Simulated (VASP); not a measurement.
# AlOs (R3m) in VASP: a series of runs, part 2 of 2

VASP 6.6.1. Earlier steps stand in the parts before.

### 5 Single point, LDA (shortest bond scaled by 0.7)

INCAR

```
SYSTEM = AlOs
ALGO = Normal ; EDIFF = 1E-6
ENCUT = 520 ; ISIF = 2
ISMEAR = -1 ; LASPH = .TRUE.
LCHARG = .FALSE. ; LREAL = .FALSE.
LWAVE = .FALSE. ; NBANDS = 12
NELM = 100 ; PREC = Accurate
SIGMA = 0.05
```

KPOINTS

```
k-points
0
G
  10 10 10
  0 0 0
```

POSCAR

```
AlOs
1.0
    2.9979119800      0.0000000000      0.0000000000
    0.0000000000      2.9979119800      0.0000000000
    0.0000000000      0.0000000000      2.9979119800
Al Os
1 1
Direct
   -0.0750000000     -0.0750000000     -0.0750000000
    0.5750000000      0.5750000000      0.5750000000
```

Potentials or basis: VASP PAW LDA potentials, release 64 (Al, Os).

Run with:

```console
$ cat potpaw_LDA.64/Al/POTCAR potpaw_LDA.64/Os/POTCAR > POTCAR
$ mpirun -np 1 vasp_std > vasp.out
```

OUTCAR:

```text
SYSTEM = AlOs
   EDIFF = 1E-6
   ENCUT = 520
   ISIF = 2
   ISMEAR = -1
   LASPH = .TRUE.
   LREAL = .FALSE.
   NELM = 100
   PREC = Accurate

 ion  position               nearest neighbor table
   1  0.925  0.925  0.925-   2 1.82   2 2.45   2 2.45   2 2.45   2 2.95   2 2.95   2 2.95   2 3.38

   2  0.575  0.575  0.575-   1 1.82   1 2.45   1 2.45   1 2.45   1 2.95   1 2.95   1 2.95   1 3.38

  LATTYP: Found a simple cubic cell.
 ALAT       =     2.9979119800

  Lattice vectors:

 A1 = (   2.9979119800,   0.0000000000,   0.0000000000)
 A2 = (   0.0000000000,   2.9979119800,   0.0000000000)
 A3 = (   0.0000000000,   0.0000000000,   2.9979119800)

Analysis of symmetry for initial positions (statically):
=====================================================================
 Subroutine PRICEL returns:
 Original cell was already a primitive cell.

 Routine SETGRP: Setting up the symmetry group for a
 simple cubic supercell.

 Subroutine GETGRP returns: Found  6 space group operations
 (whereof  6 operations were pure point group operations)
 out of a pool of 48 trial point group operations.

The static configuration has the point symmetry C_3v.

[... 164 lines left out ...]
 fundamental gap:      0.0302620513
 Fermi energy:         8.6009863251

 k-point     1 :       0.0000    0.0000    0.0000
  band No.  band energies     occupation
      1      -1.8373      2.00000
      2       3.8665      2.00000
      3       3.8665      2.00000
      4       8.1160      1.99988
      5       9.0163      0.00049
      6       9.0163      0.00049
      7      14.8919      0.00000
      8      14.8919      0.00000
      9      16.5334      0.00000
     10      20.0675      0.00000
     11      21.1180      0.00000
     12      21.1180      0.00000
[... 331 lines left out ...]
 k-point    24 :      -0.3000    0.3000    0.0000
  band No.  band energies     occupation
      1       1.3255      2.00000
      2       3.8378      2.00000
      3       5.5995      2.00000
      4       6.4942      2.00000
      5       7.3784      2.00000
      6       7.8647      2.00000
      7      12.2445      0.00000
      8      13.3505      0.00000
      9      18.0372      0.00000
     10      20.1867      0.00000
     11      22.1023      0.00000
     12      23.9748      0.00000

 [... further k-points ...]
[... 5 lines left out ...]
  --------------------------------------------------------------------------------------
  -------------------------------------------------------------------------------------
  Total       10.6911419     10.6911419     10.6911419     10.0489879     10.0489879     10.0489879
  in kB      635.7378122    635.7378122    635.7378122    597.5527816    597.5527816    597.5527816
  external PRESSURE =     635.7378122 kB  Pullay stress =       0.0000000 kB

 VOLUME and BASIS-vectors are now :
 -----------------------------------------------------------------------------
  energy-cutoff  :      520.00
  volume of cell :       26.94
      direct lattice vectors                 reciprocal lattice vectors
     2.997911980  0.000000000  0.000000000     0.333565497  0.000000000  0.000000000
     0.000000000  2.997911980  0.000000000     0.000000000  0.333565497  0.000000000
     0.000000000  0.000000000  2.997911980     0.000000000  0.000000000  0.333565497

 POSITION                                       TOTAL-FORCE (eV/Angst)
 -----------------------------------------------------------------------------------
      2.77307      2.77307      2.77307        11.202074     11.202074     11.202074
      1.72380      1.72380      1.72380       -11.202074    -11.202074    -11.202074
 -----------------------------------------------------------------------------------
    total drift:                                0.000436      0.000436      0.000436

  FREE ENERGIE OF THE ION-ELECTRON SYSTEM (eV)
  ---------------------------------------------------
  free  energy   TOTEN  =       -12.7806328812 eV

  energy  without entropy=      -12.7668287164  energy(sigma->0) =      -12.77373080
```

stdout:

```text
POSCAR found type information on POSCAR AlOs
 POSCAR found :  2 types and       2 ions
 scaLAPACK will be used
 LDA part: xc-table for (Slater(with rela. corr.)+CA(PZ))
 , standard interpolation
 POSCAR, INCAR and KPOINTS ok, starting setup
 FFT: planning ... GRIDC
 FFT: planning ... GRID_SOFT
 FFT: planning ... GRID
 WAVECAR not read
 entering main loop
```

Run time: 12 s. Hardware: 1 thread of Intel Xeon 6975P-C (Granite Rapids), shared host; peak memory 0.15 GiB.

What came out:

```yaml
Free_energy: -12.7806 eV
Pressure: 63.6 GPa
Largest_force: 19.403 eV/Å
```

Forces in eV/Å, atoms in the order of the input:
```
Al   11.202  11.202  11.202
Os  -11.202 -11.202 -11.202
```

Caveat: the cell differs from its parent crystal (shortest bond scaled by 0.7); spin-orbit coupling is left out, which moves the levels of the heavy elements; forces of over 1 eV/Å act on the atoms, so gaps and moduli don't describe the material at rest.

### 6 Single point, LDA (shortest bond scaled by 0.58)

INCAR

```
  PREC = Accurate
  ENCUT = 520
  EDIFF = 1E-6
  ISMEAR = -1
  SIGMA = 0.05
  LREAL = False
  LASPH = True
  NELM = 60
  ALGO = Normal
  ISIF = 2
  LWAVE = False
  LCHARG = True
  LELF = True
  LVHAR = True
  NBANDS = 12
```

KPOINTS

```
regular mesh
0
Gamma
  10 10 10
```

POSCAR

```
AlOs
1.0
    2.9979119800      0.0000000000      0.0000000000
    0.0000000000      2.9979119800      0.0000000000
    0.0000000000      0.0000000000      2.9979119800
Al Os
1 1
Direct
   -0.1050000000     -0.1050000000     -0.1050000000
    0.6050000000      0.6050000000      0.6050000000
```

Potentials or basis: VASP PAW LDA potentials, release 64 (Al, Os).

Run with:

```console
$ cat potpaw_LDA.64/Al/POTCAR potpaw_LDA.64/Os/POTCAR > POTCAR
$ mpirun -np 1 vasp_std > vasp.out
```

OUTCAR:

```text
PREC = Accurate
   ENCUT = 520
   EDIFF = 1E-6
   ISMEAR = -1
   LREAL = False
   LASPH = True
   NELM = 60
   ISIF = 2

 ion  position               nearest neighbor table
   1  0.895  0.895  0.895-   2 1.51   2 2.46   2 2.46   2 2.46   2 3.13   2 3.13   2 3.13
   2  0.605  0.605  0.605-   1 1.51   1 2.46   1 2.46   1 2.46   1 3.13   1 3.13   1 3.13

 -----------------------------------------------------------------------------
|                                                                             |
|           W    W    AA    RRRRR   N    N  II  N    N   GGGG   !!!           |
|           W    W   A  A   R    R  NN   N  II  NN   N  G    G  !!!           |
|           W    W  A    A  R    R  N N  N  II  N N  N  G       !!!           |
|           W WW W  AAAAAA  RRRRR   N  N N  II  N  N N  G  GGG   !            |
|           WW  WW  A    A  R   R   N   NN  II  N   NN  G    G                |
|           W    W  A    A  R    R  N    N  II  N    N   GGGG   !!!           |
|                                                                             |
|     The distance between some ions is very small. Please check the          |
|     nearest-neighbor list in the OUTCAR file.                               |
|     I HOPE YOU KNOW WHAT YOU ARE DOING!                                     |
|                                                                             |
 -----------------------------------------------------------------------------

[... 200 lines left out ...]
      9      17.7076      0.00000
     10      19.7372      0.00000
     11      20.7706      0.00000
     12      20.7706      0.00000
[... 331 lines left out ...]
 k-point    24 :      -0.3000    0.3000    0.0000
  band No.  band energies     occupation
      1       1.5810      2.00000
      2       3.1202      2.00000
      3       5.0113      2.00000
      4       5.9444      2.00000
      5       7.3670      2.00000
      6       7.5627      2.00000
      7      12.6560      0.00000
      8      12.7717      0.00000
      9      17.9873      0.00000
     10      20.0648      0.00000
     11      22.5363      0.00000
     12      24.1185      0.00000

 [... further k-points ...]
[... 5 lines left out ...]
  --------------------------------------------------------------------------------------
  -------------------------------------------------------------------------------------
  Total       21.5360774     21.5360774     21.5360774     20.6360213     20.6360213     20.6360213
  in kB     1280.6208073   1280.6208073   1280.6208073   1227.0998922   1227.0998922   1227.0998922
  external PRESSURE =    1280.6208073 kB  Pullay stress =       0.0000000 kB

 VOLUME and BASIS-vectors are now :
 -----------------------------------------------------------------------------
  energy-cutoff  :      520.00
  volume of cell :       26.94
      direct lattice vectors                 reciprocal lattice vectors
     2.997911980  0.000000000  0.000000000     0.333565497  0.000000000  0.000000000
     0.000000000  2.997911980  0.000000000     0.000000000  0.333565497  0.000000000
     0.000000000  0.000000000  2.997911980     0.000000000  0.000000000  0.333565497

 POSITION                                       TOTAL-FORCE (eV/Angst)
 -----------------------------------------------------------------------------------
      2.68313      2.68313      2.68313        25.259854     25.259854     25.259854
      1.81374      1.81374      1.81374       -25.259854    -25.259854    -25.259854
 -----------------------------------------------------------------------------------
    total drift:                                0.000332      0.000332      0.000332

  FREE ENERGIE OF THE ION-ELECTRON SYSTEM (eV)
  ---------------------------------------------------
  free  energy   TOTEN  =        -3.0634963342 eV

  energy  without entropy=       -3.0435517042  energy(sigma->0) =       -3.05352402
```

OSZICAR:

```text
N       E                     dE             d eps       ncg     rms          rms(c)
DAV:   1     0.612024464988E+02    0.61202E+02   -0.47161E+03  2784   0.766E+02
DAV:   2    -0.111282618115E+01   -0.62315E+02   -0.55948E+02  2996   0.218E+02
DAV:   3    -0.408140541530E+01   -0.29686E+01   -0.29254E+01  3488   0.424E+01
DAV:   4    -0.410256454290E+01   -0.21159E-01   -0.21154E-01  3108   0.439E+00
DAV:   5    -0.410284307488E+01   -0.27853E-03   -0.27853E-03  3420   0.491E-01    0.158E+01
DAV:   6    -0.325213128559E+01    0.85071E+00   -0.13947E+00  3324   0.686E+00    0.106E+01
DAV:   7    -0.307542714706E+01    0.17670E+00   -0.33152E-01  3320   0.328E+00    0.299E+00
DAV:   8    -0.306475827464E+01    0.10669E-01   -0.13657E-02  3224   0.869E-01    0.571E-01
DAV:   9    -0.306351797691E+01    0.12403E-02   -0.23951E-03  3272   0.275E-01    0.202E-01
DAV:  10    -0.306349741600E+01    0.20561E-04   -0.15190E-04  3220   0.844E-02    0.678E-02
DAV:  11    -0.306349635629E+01    0.10597E-05   -0.12474E-05  3288   0.238E-02    0.677E-03
DAV:  12    -0.306349633425E+01    0.22045E-07   -0.39354E-07  1588   0.489E-03
   1 F= -.30634963E+01 E0= -.30535240E+01  d E =-.199446E-01
```

stdout:

```text
POSCAR found type information on POSCAR AlOs
 POSCAR found :  2 types and       2 ions
 scaLAPACK will be used
 LDA part: xc-table for (Slater(with rela. corr.)+CA(PZ))
 , standard interpolation
 -----------------------------------------------------------------------------
|                                                                             |
|           W    W    AA    RRRRR   N    N  II  N    N   GGGG   !!!           |
|           W    W   A  A   R    R  NN   N  II  NN   N  G    G  !!!           |
|           W    W  A    A  R    R  N N  N  II  N N  N  G       !!!           |
|           W WW W  AAAAAA  RRRRR   N  N N  II  N  N N  G  GGG   !            |
|           WW  WW  A    A  R   R   N   NN  II  N   NN  G    G                |
|           W    W  A    A  R    R  N    N  II  N    N   GGGG   !!!           |
|                                                                             |
|     The distance between some ions is very small. Please check the          |
|     nearest-neighbor list in the OUTCAR file.                               |
|     I HOPE YOU KNOW WHAT YOU ARE DOING!                                     |
|                                                                             |
 -----------------------------------------------------------------------------

 POSCAR, INCAR and KPOINTS ok, starting setup
 FFT: planning ... GRIDC
 FFT: planning ... GRID_SOFT
 FFT: planning ... GRID
 WAVECAR not read
 entering main loop
```

Wall time 9.4 s (1 thread of Intel Xeon 6975P-C (Granite Rapids), shared host); peak memory 0.15 GiB.

Results:

```
Free energy   : -3.0635 eV
Pressure      : 128.1 GPa
Largest force : 43.751 eV/Å
```

Forces in eV/Å, atoms in the order of the input:
```
Al   25.260  25.260  25.260
Os  -25.260 -25.260 -25.260
```

Stress tensor (GPa, compression positive):
```
128.06 122.71 122.71
122.71 128.06 122.71
122.71 122.71 128.06
```

Levels at points of the mesh, in eV from the Fermi level:
```csv
k point,band 2,band 3,band 4,band 5,band 6,band 7,band 8,band 9,band 10,band 11
"(0.00, 0.00, 0.00)",-5.25,-5.25,-0.16,0.17,0.17,7.07,7.07,9.48,11.51,12.54
"(0.50, 0.00, 0.00)",-4.79,-4.70,-1.85,-1.38,0.22,2.28,8.33,10.12,11.72,14.04
"(0.50, 0.50, 0.00)",-4.60,-2.20,-1.62,-0.03,0.29,1.36,4.38,6.57,12.15,12.33
"(0.50, 0.50, 0.50)",-4.86,-3.95,1.20,1.20,2.29,3.76,3.76,5.22,8.87,10.64
```

Caveat: the cell differs from its parent crystal (shortest bond scaled by 0.58); spin-orbit coupling is left out, which moves the levels of the heavy elements; forces of over 1 eV/Å act on the atoms, so gaps and moduli don't describe the material at rest.

### 7 Single point, LDA

INCAR

```
SYSTEM = AlOs
PREC = Accurate
ENCUT = 520
EDIFF = 1E-6
ISMEAR = -1
SIGMA = 0.05
LREAL = .False.
LASPH = .True.
NELM = 80
ALGO = Normal
ISIF = 2
LWAVE = .False.
LCHARG = .True.
GGA = CA
LELF = .True.
LVHAR = .True.
NBANDS = 12
```

KPOINTS

```
Automatic mesh
0
Gamma
  10 10 10
  0 0 0
```

POSCAR

```
AlOs
1.0
    2.9979119800      0.0000000000      0.0000000000
    0.0000000000      2.9979119800      0.0000000000
    0.0000000000      0.0000000000      2.9979119800
Al Os
1 1
Direct
    0.0250000000      0.0250000000      0.0250000000
    0.4750000000      0.4750000000      0.4750000000
```

Run with:

```console
$ cat potpaw_LDA.64/Al/POTCAR potpaw_LDA.64/Os/POTCAR > POTCAR
$ mpirun -np 1 vasp_std > vasp.out
```

It took 8.7 s on 1 thread of Intel Xeon 6975P-C (Granite Rapids), shared host; peak memory 0.16 GiB.

The run converged. Its results:

| Item | Value |
| --- | --- |
| Free energy | -17.3400 eV |
| Pressure | 0.9 GPa |
| Largest force | 2.592 eV/Å |

Forces in eV/Å, atoms in the order of the input:
```
Al  -1.497 -1.497 -1.497
Os   1.497  1.497  1.497
```

Stress tensor (GPa, compression positive):
```
0.88 4.55 4.55
4.55 0.88 4.55
4.55 4.55 0.88
```

Levels at points of the mesh, in eV from the Fermi level:
```tsv
k point	band 3	band 4	band 5	band 6	band 7	band 8	band 9	band 10
(0.00, 0.00, 0.00)	-4.25	0.22	0.41	0.41	5.67	5.67	5.89	11.71
(0.50, 0.00, 0.00)	-3.39	-1.88	-1.84	0.66	2.53	7.22	10.69	10.72
(0.50, 0.50, 0.00)	-1.92	-1.81	-1.19	-1.14	2.10	4.41	6.94	10.60
(0.50, 0.50, 0.50)	-5.20	2.07	2.23	2.23	3.56	3.56	3.61	8.52
```

Caveat: spin-orbit coupling is left out, which moves the levels of the heavy elements; forces of over 1 eV/Å act on the atoms, so gaps and moduli don't describe the material at rest.
